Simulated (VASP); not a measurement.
# PaS (F-43m) in VASP: single point with PBE

Aim: the single point of PaS with PBE.

Everything below comes from runs of VASP 6.6.1. Logs are shortened: lines on timing, memory, paths and dates and some standing lists are left out, and cuts for length are marked.

**1. The cell of the first run**

The structure is cubic, space group F-43m (No. 216). Conventional cell: a = 6.254 Å, b = 6.254 Å, c = 6.254 Å, α = 90.00°, β = 90.00°, γ = 90.00°. Within 3.6 Å of Pa (site symmetry -43m) lie 4 S at 2.71 Å. Within 3.6 Å of S (site symmetry -43m) lie 4 Pa at 2.71 Å.

**2. Single point, PBE, collinear spin**

Contents of INCAR:

```
ALGO = Normal
EDIFF = 1E-6
ENCUT = 520
GGA = PE
ISIF = 2
ISMEAR = 0
ISPIN = 2
LASPH = T
LCHARG = T
LELF = T
LMAXMIX = 6
LORBIT = 11
LREAL = F
LVHAR = T
LWAVE = F
MAGMOM = 2 0
NBANDS = 20
NELM = 150
PREC = Accurate
SIGMA = 0.05
```

Contents of KPOINTS:

```
k-points
0
Gamma
  6 6 6
```

Contents of POSCAR:

```
PaS
1.0
    0.0000000000      3.1272486003      3.1272486003
    3.1272486003      0.0000000000      3.1272486003
    3.1272486003      3.1272486003      0.0000000000
Pa S
1 1
Direct
    0.0000000000      0.0000000000      0.0000000000
    0.2500000000      0.2500000000      0.2500000000
```

Potentials or basis: VASP PAW PBE potentials, release 64 (Pa, S).

Launch:

```console
cat potpaw_PBE.64/Pa/POTCAR potpaw_PBE.64/S/POTCAR > POTCAR
mpirun -np 1 vasp_std > vasp.out
```

OUTCAR:

```text
EDIFF = 1E-6
   ENCUT = 520
   GGA = PE
   ISIF = 2
   ISMEAR = 0
   ISPIN = 2
   LASPH = T
   LORBIT = 11
   LREAL = F
   NELM = 150
   PREC = Accurate

 ion  position               nearest neighbor table
   1  0.000  0.000  0.000-   2 2.71   2 2.71   2 2.71   2 2.71
   2  0.250  0.250  0.250-   1 2.71   1 2.71   1 2.71   1 2.71

  LATTYP: Found a face centered cubic cell.
 ALAT       =     6.2544972006

  Lattice vectors:

 A1 = (   0.0000000000,   3.1272486003,   3.1272486003)
 A2 = (   3.1272486003,   0.0000000000,   3.1272486003)
 A3 = (   3.1272486003,   3.1272486003,   0.0000000000)

Analysis of symmetry for initial positions (statically):
=====================================================================
 Subroutine PRICEL returns:
 Original cell was already a primitive cell.

 Routine SETGRP: Setting up the symmetry group for a
 face centered cubic supercell.

 Subroutine GETGRP returns: Found 24 space group operations
 (whereof 24 operations were pure point group operations)
 out of a pool of 48 trial point group operations.

The static configuration has the point symmetry T_d .

Analysis of symmetry for dynamics (positions and initial velocities):
=====================================================================
 Subroutine PRICEL returns:
 Original cell was already a primitive cell.

 Routine SETGRP: Setting up the symmetry group for a
 face centered cubic supercell.

 Subroutine GETGRP returns: Found 24 space group operations
 (whereof 24 operations were pure point group operations)
 out of a pool of 48 trial point group operations.

The dynamic configuration has the point symmetry T_d .

Analysis of structural, dynamic, and magnetic symmetry:
=====================================================================
 Subroutine PRICEL returns:
 Original cell was already a primitive cell.

 Routine SETGRP: Setting up the symmetry group for a
 face centered cubic supercell.

 Subroutine GETGRP returns: Found 24 space group operations
 (whereof 24 operations were pure point group operations)
 out of a pool of 48 trial point group operations.

[... 101 lines left out ...]
   PSTRESS=    0.0 pullay stress
   NELECT =      19.0000    total number of electrons
   NUPDOWN=      -1.0000    fix difference up-down
   EMIN   =  10.00;   EMAX   =-10.00  energy-range for DOS
[... 5 lines left out ...]
     AMIX     =   0.40;   BMIX     =  1.00
     AMIX_MAG =   1.60;   BMIX_MAG =  1.00
  volume/ion in A,a.u.               =      30.58       206.39
  Fermi-wavevector in a.u.,A,eV,Ry     =   1.108716  2.095169 16.724976  1.229251
  Thomas-Fermi vector in A             =   2.245247
   LORBIT       =     11    0 simple, 1 ext, 2 COOP (PROOUT), +10 PAW based schemes
   GGA     = PE    functional components
   LHFCALC =     F    Hartree Fock is set to
   AEXX    =    0.0000 exact exchange contribution
   IVDW    =     0    specifies the selected vdW correction
   LEPSILON=     F    determine dielectric tensor
   LRPA    =     F    only Hartree local field effects (RPA)
 spin polarized calculation
 Gauss-broadening in eV      SIGMA  =   0.05
  energy-cutoff  :      520.00
  volume of cell :       61.17
 maximum number of plane-waves:      1676
 NGX is ok and might be reduce to    36
   NGX = 17   NGY = 17   NGZ = 17

 number of electron      18.9999999 magnetization       2.4570132

 Free energy of the ion-electron system (eV)
  ---------------------------------------------------
  ext. energy  EPLUGINS =         0.00000000
  ---------------------------------------------------
  free energy    TOTEN  =       -14.84659857 eV

  energy without entropy =      -14.83570117  energy(sigma->0) =      -14.84114987

 E-fermi :   7.0916     XC(G=0):  -9.4253

 val. band max:        7.0855938188   @ k =   0.3333   0.0000   0.0000
 cond. band min:       7.0994305929   @ k =  -0.3333   0.3333   0.1667
 fundamental gap:      0.0138367741
 Fermi energy:         7.0915735423

 spin component 1

 k-point     1 :       0.0000    0.0000    0.0000
  band No.  band energies     occupation
      1     -35.7064      1.00000
      2     -12.1780      1.00000
      3     -12.1780      1.00000
      4     -12.1780      1.00000
      5      -7.2661      1.00000
      6       1.7899      1.00000
[... 344 lines left out ...]
      6       1.5011      1.00000
[... 12 lines left out ...]
     19      10.5055      0.00000
     20      11.5589      0.00000
 Fermi energy:         7.0915735423

 spin component 2

 k-point     1 :       0.0000    0.0000    0.0000
  band No.  band energies     occupation
      1     -34.8290      1.00000
      2     -11.4122      1.00000
      3     -11.4122      1.00000
      4     -11.4122      1.00000
      5      -7.1465      1.00000
      6       2.0775      1.00000
[... 357 lines left out ...]
     19      11.3378      0.00000
     20      12.2850      0.00000

------------------------ aborting loop because EDIFF is reached ----------------------------------------

  FORCE on cell =-STRESS in cart. coord.  units (eV):
  Direction    XX          YY          ZZ          XY          YZ          ZX
  --------------------------------------------------------------------------------------
  -------------------------------------------------------------------------------------
  Total       -1.3299399     -1.3299399     -1.3299399     -0.0000000      0.0000000      0.0000000
  in kB      -34.8357669    -34.8357669    -34.8357669     -0.0000000      0.0000000      0.0000000
  external PRESSURE =     -34.8357669 kB  Pullay stress =       0.0000000 kB

 VOLUME and BASIS-vectors are now :
 -----------------------------------------------------------------------------
  energy-cutoff  :      520.00
  volume of cell :       61.17
      direct lattice vectors                 reciprocal lattice vectors
     0.000000000  3.127248600  3.127248600    -0.159884954  0.159884954  0.159884954
     3.127248600  0.000000000  3.127248600     0.159884954 -0.159884954  0.159884954
     3.127248600  3.127248600  0.000000000     0.159884954  0.159884954 -0.159884954

 POSITION                                       TOTAL-FORCE (eV/Angst)
 -----------------------------------------------------------------------------------
      0.00000      0.00000      0.00000        -0.000000     -0.000000     -0.000000
      1.56362      1.56362      1.56362         0.000000      0.000000      0.000000
 -----------------------------------------------------------------------------------
    total drift:                               -0.000000     -0.000000     -0.000000

  FREE ENERGIE OF THE ION-ELECTRON SYSTEM (eV)
  ---------------------------------------------------
  free  energy   TOTEN  =       -14.8465985710 eV

  energy  without entropy=      -14.8357011652  energy(sigma->0) =      -14.84114987

 total charge

# of ion       s       p       d       f       tot
--------------------------------------------------
    1        2.122   5.847   1.020   1.542  10.531
    2        1.331   2.449   0.000   0.000   3.780
--------------------------------------------------
tot          3.453   8.296   1.020   1.542  14.311

 magnetization (x)

# of ion       s       p       d       f       tot
--------------------------------------------------
    1        0.025   0.042   0.315   1.255   1.638
    2       -0.003  -0.027   0.000   0.000  -0.031
--------------------------------------------------
tot          0.022   0.015   0.315   1.255   1.607
```

OSZICAR:

```text
N       E                     dE             d eps       ncg     rms          rms(c)
DAV:   1     0.163321677052E+03    0.16332E+03   -0.74146E+03  1280   0.880E+02
DAV:   2     0.761643336342E+01   -0.15571E+03   -0.14299E+03  1328   0.212E+02
[... 51 lines left out ...]
DAV:  54    -0.148460120642E+02   -0.45144E-04   -0.37080E-05  1752   0.316E-02    0.131E-01
DAV:  55    -0.148461878043E+02   -0.17574E-03   -0.47243E-04  1728   0.109E-01    0.139E-01
DAV:  56    -0.148463245529E+02   -0.13675E-03   -0.28143E-04  1896   0.817E-02    0.150E-01
DAV:  57    -0.148465511111E+02   -0.22656E-03   -0.54698E-04  1720   0.116E-01    0.178E-01
DAV:  58    -0.148465993808E+02   -0.48270E-04   -0.35168E-05  2060   0.283E-02    0.188E-01
DAV:  59    -0.148465985710E+02    0.80980E-06   -0.73635E-07  1048   0.534E-03
   1 F= -.14846599E+02 E0= -.14841150E+02  d E =-.108974E-01  mag=     2.4562
```

Run time: 2.8 min. Hardware: 1 thread of Intel Xeon Platinum 8488C (Sapphire Rapids), shared host; peak memory 0.26 GiB.

Results:

| Quantity | Value |
| --- | --- |
| Free energy | -14.8466 eV |
| Pressure | -3.5 GPa |
| Net moment | 2.46 μB per cell |
| Site moments | Pa +1.64; S -0.03 μB |
| Valence electrons inside the program's atomic spheres | Pa 10.53; S 3.78 |

Levels at points of the mesh, in eV from the Fermi level:
Spin up:
| k point | band 9 | band 10 | band 11 | band 12 | band 13 | band 14 |
| --- | --- | --- | --- | --- | --- | --- |
| (0.00, 0.00, 0.00) | -1.95 | 0.20 | 0.20 | 0.20 | 0.61 | 0.61 |
| (0.50, 0.00, 0.00) | -0.64 | -0.26 | -0.08 | -0.08 | 0.47 | 0.47 |
| (0.50, 0.50, 0.00) | -1.05 | -0.45 | -0.01 | 0.19 | 0.19 | 0.64 |
Spin down:
| k point | band 6 | band 7 | band 8 | band 9 | band 10 | band 11 |
| --- | --- | --- | --- | --- | --- | --- |
| (0.00, 0.00, 0.00) | -5.01 | -5.01 | -5.01 | -0.75 | 1.07 | 1.07 |
| (0.50, 0.00, 0.00) | -4.59 | -4.56 | -4.56 | 0.49 | 0.55 | 0.76 |
| (0.50, 0.50, 0.00) | -5.64 | -3.70 | -3.70 | 0.11 | 0.39 | 0.82 |

Caveat: the cell stands under tension; spin-orbit coupling is left out, which moves the levels of the heavy elements.
